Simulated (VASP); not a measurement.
# Sr2PbSe3 (Immm) in VASP: settings compared

Aim: see how the results for Sr2PbSe3 move with the level of theory and the settings. Levels: PBEsol, r2SCAN+rVV10. Tasks: single point.

Everything below comes from runs of VASP 6.6.1. Logs are shortened: lines on timing, memory, paths and dates and some standing lists are left out, and cuts for length are marked.

**1. The cell of the first run**

Symmetry: Immm, No. 71, orthorhombic system. Conventional cell: a = 4.365 Å, b = 6.159 Å, c = 13.117 Å, α = 90.00°, β = 90.00°, γ = 90.00°. Within 4.1 Å of Sr (site symmetry mm2) lie 6 Se at 3.08 to 3.10 Å. Pb (site symmetry mmm) has 6 Se at 3.08 to 3.09 Å within 4.1 Å. Se (site symmetry mm2) has 4 Sr at 3.08 to 3.10 Å and 2 Pb at 3.09 Å within 4.1 Å. Se (site symmetry mmm) has 4 Sr at 3.08 Å and 2 Pb at 3.08 Å within 4.1 Å.

**2. Single point, PBEsol**

File INCAR:

```
PREC = Accurate
ENCUT = 520
EDIFF = 1E-7
ISMEAR = -1
SIGMA = 0.03
LREAL = False
LASPH = True
NELM = 100
ALGO = Normal
ISIF = 2
LWAVE = False
LCHARG = False
GGA = PS
NBANDS = 35
```

File KPOINTS:

```
Automatic mesh
0
Gamma
  6 6 6
```

File POSCAR:

```
Sr2PbSe3
1.0
   -3.0797300928      6.5584368850      2.1824252969
    3.0797300928     -6.5584368850      2.1824252969
    3.0797300928      6.5584368850     -2.1824252969
Sr Pb Se
2 1 3
Direct
    0.5420948190      0.3765092871      0.1655855319
    0.2109237552      0.3765092871      0.8344144681
    0.8764901936      0.3764901936      0.5000000000
    0.2095793179     -0.1235092498      0.3330885677
    0.5434021825     -0.1235092498      0.6669114323
   -0.1234922781     -0.1234922781      0.0000000000
```

Potentials or basis: VASP PAW PBE potentials, release 64 (Sr_sv, Pb_d, Se).

Command:

```sh
$ cat potpaw_PBE.64/Sr_sv/POTCAR potpaw_PBE.64/Pb_d/POTCAR potpaw_PBE.64/Se/POTCAR > POTCAR
$ mpirun -np 1 vasp_std > vasp.out
```

OUTCAR:

```text
PREC = Accurate
   ENCUT = 520
   EDIFF = 1E-7
   ISMEAR = -1
   LREAL = False
   LASPH = True
   NELM = 100
   ISIF = 2
   GGA = PS

 ion  position               nearest neighbor table
   1  0.542  0.377  0.166-   6 3.08   6 3.08   5 3.08   5 3.08   4 3.10   4 3.10   2 4.34   3 4.35
                             3 4.35   3 4.35   3 4.35   2 4.38   2 4.38   2 4.38   2 4.38   3 4.39
   2  0.211  0.377  0.834-   6 3.08   6 3.08   4 3.08   4 3.08   5 3.10   5 3.10   1 4.34   3 4.35
                             3 4.35   3 4.35   3 4.35   1 4.38   1 4.38   1 4.38   1 4.38   3 4.39
   3  0.876  0.376  0.500-   6 3.08   6 3.08   4 3.09   5 3.09   4 3.09   5 3.09   1 4.35   2 4.35
                             1 4.35   2 4.35   1 4.35   2 4.35   1 4.35   2 4.35   2 4.39   1 4.39
   4  0.210  0.876  0.333-   2 3.08   2 3.08   3 3.09   3 3.09   1 3.10   1 3.10
   5  0.543  0.876  0.667-   1 3.08   1 3.08   3 3.09   3 3.09   2 3.10   2 3.10
   6  0.877  0.877  0.000-   1 3.08   2 3.08   1 3.08   2 3.08   3 3.08   3 3.08

  LATTYP: Found a body centered orthorhombic cell.
 ALAT       =     4.3648505938
 B/A-ratio  =     1.4111502910
 C/A-ratio  =     3.0051140327

  Lattice vectors:

 A1 = (   3.0797300928,  -6.5584368850,   2.1824252969)
 A2 = (  -3.0797300928,  -6.5584368850,  -2.1824252969)
 A3 = (   3.0797300928,   6.5584368850,  -2.1824252969)

Analysis of symmetry for initial positions (statically):
=====================================================================
 Subroutine PRICEL returns:
 Original cell was already a primitive cell.

 Routine SETGRP: Setting up the symmetry group for a
 body centered orthorhombic supercell.

 Subroutine GETGRP returns: Found  4 space group operations
 (whereof  4 operations were pure point group operations)
 out of a pool of  8 trial point group operations.

The static configuration has the point symmetry C_2v.

Analysis of symmetry for dynamics (positions and initial velocities):
=====================================================================
 Subroutine PRICEL returns:
 Original cell was already a primitive cell.

 Routine SETGRP: Setting up the symmetry group for a
 body centered orthorhombic supercell.

 Subroutine GETGRP returns: Found  4 space group operations
 (whereof  4 operations were pure point group operations)
 out of a pool of  8 trial point group operations.

The dynamic configuration has the point symmetry C_2v.

 Subroutine INISYM returns: Found  4 space group operations
 (whereof  4 operations are pure point group operations),
 and found     1 'primitive' translations

[... 108 lines left out ...]
   ISIF   =      2    stress and relaxation
   ISYM   =      2    0-nonsym 1-usesym 2-fastsym
   POTIM  = 0.5000    time-step for ionic-motion
   TEBEG  =    0.0;   TEEND  =   0.0 temperature during run
   PSTRESS=    0.0 pullay stress
   NELECT =      52.0000    total number of electrons
   NUPDOWN=      -1.0000    fix difference up-down
   EMIN   =  10.00;   EMAX   =-10.00  energy-range for DOS
   EFERMI =   0.00;   METHOD = LEGACY
   ISMEAR =    -1;   SIGMA  =   0.03  broadening in eV -4-tet -1-fermi 0-gaus
   EFERMI_NEDOS =   21; number of points for ismear=-14 and -15
   IALGO  =     38    algorithm
   IMIX   =      4    mixing-type and parameters
     AMIX     =   0.40;   BMIX     =  1.00
     AMIX_MAG =   1.60;   BMIX_MAG =  1.00
  volume/ion in A,a.u.               =      29.39       198.32
  Fermi-wavevector in a.u.,A,eV,Ry     =   1.089695  2.059226 16.156051  1.187436
  Thomas-Fermi vector in A             =   2.225904
   LORBIT       =      0    0 simple, 1 ext, 2 COOP (PROOUT), +10 PAW based schemes
   GGA     = PS    functional components
   LHFCALC =     F    Hartree Fock is set to
   AEXX    =    0.0000 exact exchange contribution
   IVDW    =     0    specifies the selected vdW correction
   LEPSILON=     F    determine dielectric tensor
   LRPA    =     F    only Hartree local field effects (RPA)
 non-spin polarized calculation
  energy-cutoff  :      520.00
  volume of cell :      176.32
 maximum number of plane-waves:      4772
   NGX = 29   NGY = 29   NGZ = 29

 number of electron      52.0000001 magnetization

 Free energy of the ion-electron system (eV)
  ---------------------------------------------------
  ext. energy  EPLUGINS =         0.00000000
  ---------------------------------------------------
  free energy    TOTEN  =       -28.55211570 eV

  energy without entropy =      -28.55211570  energy(sigma->0) =      -28.55211570

 E-fermi :   3.2980     XC(G=0):  -9.2735

 val. band max:        2.6326428822   @ k =   0.5000   0.5000   0.0000
 cond. band min:       4.5527335898   @ k =   0.0000   0.5000  -0.0000
 fundamental gap:      1.9200907077
 Fermi energy:         3.2979523703

 k-point     1 :       0.0000    0.0000    0.0000
  band No.  band energies     occupation
      1     -31.3818      2.00000
      2     -31.3704      2.00000
      3     -13.6364      2.00000
      4     -13.5369      2.00000
      5     -13.4623      2.00000
      6     -13.4450      2.00000
[... 901 lines left out ...]
     34       8.8500      0.00000
     35       8.9960      0.00000

 [... further k-points ...]

------------------------ aborting loop because EDIFF is reached ----------------------------------------

  FORCE on cell =-STRESS in cart. coord.  units (eV):
  Direction    XX          YY          ZZ          XY          YZ          ZX
  --------------------------------------------------------------------------------------
  -------------------------------------------------------------------------------------
  Total        0.1931643      0.1515780      0.1373932      0.0000000      0.0000000      0.0000000
  in kB        1.7551937      1.3773181      1.2484275      0.0000000      0.0000000      0.0000000
  external PRESSURE =       1.4603131 kB  Pullay stress =       0.0000000 kB

 VOLUME and BASIS-vectors are now :
 -----------------------------------------------------------------------------
  energy-cutoff  :      520.00
  volume of cell :      176.32
      direct lattice vectors                 reciprocal lattice vectors
    -3.079730093  6.558436885  2.182425297     0.000000000  0.076237678  0.229102916
     3.079730093 -6.558436885  2.182425297     0.162351890  0.000000000  0.229102916
     3.079730093  6.558436885 -2.182425297     0.162351890  0.076237678  0.000000000

 POSITION                                       TOTAL-FORCE (eV/Angst)
 -----------------------------------------------------------------------------------
      0.00000      2.17196      1.64341         0.000000      0.000632     -0.000124
      3.07973      4.38647     -0.53902         0.000000     -0.000632     -0.000124
      0.00000      6.55844      1.64332         0.000000     -0.000000     -0.000060
      3.07973     -2.18936      1.64333        -0.000000      0.016579      0.000163
      3.07973      2.18936      1.64333        -0.000000     -0.016579      0.000163
      0.00000      0.00000      3.82583         0.000000     -0.000000     -0.000019
 -----------------------------------------------------------------------------------
    total drift:                               -0.000000     -0.000000     -0.000076

  FREE ENERGIE OF THE ION-ELECTRON SYSTEM (eV)
  ---------------------------------------------------
  free  energy   TOTEN  =       -28.5521156974 eV

  energy  without entropy=      -28.5521156974  energy(sigma->0) =      -28.55211570
```

stdout:

```text
POSCAR found type information on POSCAR SrPbSe
 POSCAR found :  3 types and       6 ions
 scaLAPACK will be used
 -----------------------------------------------------------------------------
|                                                                             |
|                                                                             |
|     You enforced a specific xc type in the INCAR file but a different       |
|     I HOPE YOU KNOW WHAT YOU ARE DOING!                                     |
|                                                                             |
 -----------------------------------------------------------------------------

 LDA part: xc-table for (Slater+PW92), standard interpolation
 POSCAR, INCAR and KPOINTS ok, starting setup
 FFT: planning ... GRIDC
 FFT: planning ... GRID_SOFT
 FFT: planning ... GRID
 WAVECAR not read
 entering main loop
```

Wall time 6.1 min (1 thread of Intel Xeon 6975P-C (Granite Rapids), shared host); peak memory 0.56 GiB.

Results:

| Property | Result |
| --- | --- |
| Free energy | -28.5521 eV |
| Pressure | 0.1 GPa |
| Largest force | 0.017 eV/Å |
| Band gap on the k mesh | 1.92 eV (least direct gap 1.98 eV) |

Forces on the atoms (eV/Å):
```
Sr   0.000  0.001  0.000
Sr   0.000 -0.001  0.000
Pb   0.000  0.000  0.000
Se   0.000  0.017  0.000
Se   0.000 -0.017  0.000
Se   0.000  0.000  0.000
```

Caveat: the PAW data sets were made with another functional, which shifts forces and pressure a little; spin-orbit coupling is left out, which moves the levels of the heavy elements.

**3. Single point, r2SCAN+rVV10**

This run uses another cell than the first one, of 30.01 Å³/atom.

File POSCAR:

```
Sr2PbSe3
1.0
   -3.1024383671      6.6036394332      2.1971423828
    3.1024383671     -6.6036394332      2.1971423828
    3.1024383671      6.6036394332     -2.1971423828
Sr Pb Se
2 1 3
Direct
    0.5421503783      0.3765003574      0.1656500209
    0.2108503365      0.3765003574      0.8343499791
    0.8764992651      0.3764992651      0.5000000000
    0.2096722128     -0.1235006549      0.3331728677
    0.5433264775     -0.1235006549      0.6668271323
   -0.1235006800     -0.1235006800      0.0000000000
```

File INCAR.step1:

```
SYSTEM = Sr2PbSe3
ALGO     = Normal         ! electronic algorithm
EDIFF    = 1E-4           ! SCF threshold, eV
ENCUT    = 520            ! plane-wave cutoff, eV
GGA      = PE             ! functional
ISMEAR   = -1             ! smearing method
LASPH    = .True.         ! aspherical terms in the spheres
LCHARG   = .False.        ! write CHGCAR
LREAL    = .False.        ! projectors in reciprocal space
LWAVE    = .True.         ! write WAVECAR
NBANDS   = 35             ! bands
NELM     = 80             ! most SCF steps
PREC     = Accurate       ! precision mode
SIGMA    = 0.03           ! smearing width, eV
```

File INCAR.step2:

```
SYSTEM = Sr2PbSe3
ALGO     = Normal         ! electronic algorithm
BPARAM   = 11.95        
CPARAM   = 0.0093       
EDIFF    = 1E-6           ! SCF threshold, eV
ENCUT    = 520            ! plane-wave cutoff, eV
ISIF     = 2              ! what is computed and relaxed
ISMEAR   = -1             ! smearing method
ISTART   = 1            
IVDW_NL  = 2            
LASPH    = .True.         ! aspherical terms in the spheres
LCHARG   = .False.        ! write CHGCAR
LMIXTAU  = .True.       
LREAL    = .False.        ! projectors in reciprocal space
LUSE_VDW = .True.       
LWAVE    = .False.        ! write WAVECAR
METAGGA  = R2SCAN         ! meta-GGA
NBANDS   = 35             ! bands
NELM     = 80             ! most SCF steps
PREC     = Accurate       ! precision mode
SIGMA    = 0.03           ! smearing width, eV
```

File KPOINTS:

```
k-points
0
Gamma
  6 6 6
  0 0 0
```

Potentials or basis: VASP PAW PBE potentials, release 64 (Sr_sv, Pb_d, Se).

Command:

```sh
$ cat potpaw_PBE.64/Sr_sv/POTCAR potpaw_PBE.64/Pb_d/POTCAR potpaw_PBE.64/Se/POTCAR > POTCAR
$ cp INCAR.step1 INCAR
$ mpirun -np 1 vasp_std > vasp.out
$ cp INCAR.step2 INCAR
$ mpirun -np 1 vasp_std > vasp.out
```

It took 23 min on 1 thread of Intel Xeon 6975P-C (Granite Rapids), shared host; peak memory 1.4 GiB.

It converged, with:

| Quantity | Value |
| --- | --- |
| Free energy | -138.9128 eV |
| Pressure | 0.2 GPa |
| Largest force | 0.006 eV/Å |
| Band gap on the k mesh | 2.30 eV (least direct gap 2.36 eV) |

Forces on the atoms (eV/Å):
```
Sr   0.000 -0.001  0.000
Sr   0.000  0.001  0.000
Pb   0.000  0.000  0.000
Se   0.000  0.006  0.000
Se   0.000 -0.006  0.000
Se   0.000  0.000  0.000
```

Levels at points of the mesh, in eV from the valence-band top:
```
           k point  band 24  band 25  band 26  band 27  band 28  band 29
(0.00, 0.00, 0.00)    -0.58    -0.54    -0.44     3.28     4.13     4.25
(0.50, 0.00, 0.00)    -1.16    -1.02    -0.71     2.81     3.82     3.91
(0.00, 0.50, 0.00)    -1.18    -1.03    -0.06     2.30     3.43     4.10
(0.50, 0.50, 0.00)    -0.73    -0.73     0.00     2.42     2.82     3.66
(0.50, 0.50, 0.50)    -0.77    -0.71    -0.60     2.76     3.15     4.16
```

Caveat: the PAW data sets were made with another functional, which shifts forces and pressure a little; spin-orbit coupling is left out, which moves the levels of the heavy elements. A k mesh can miss the band edges.
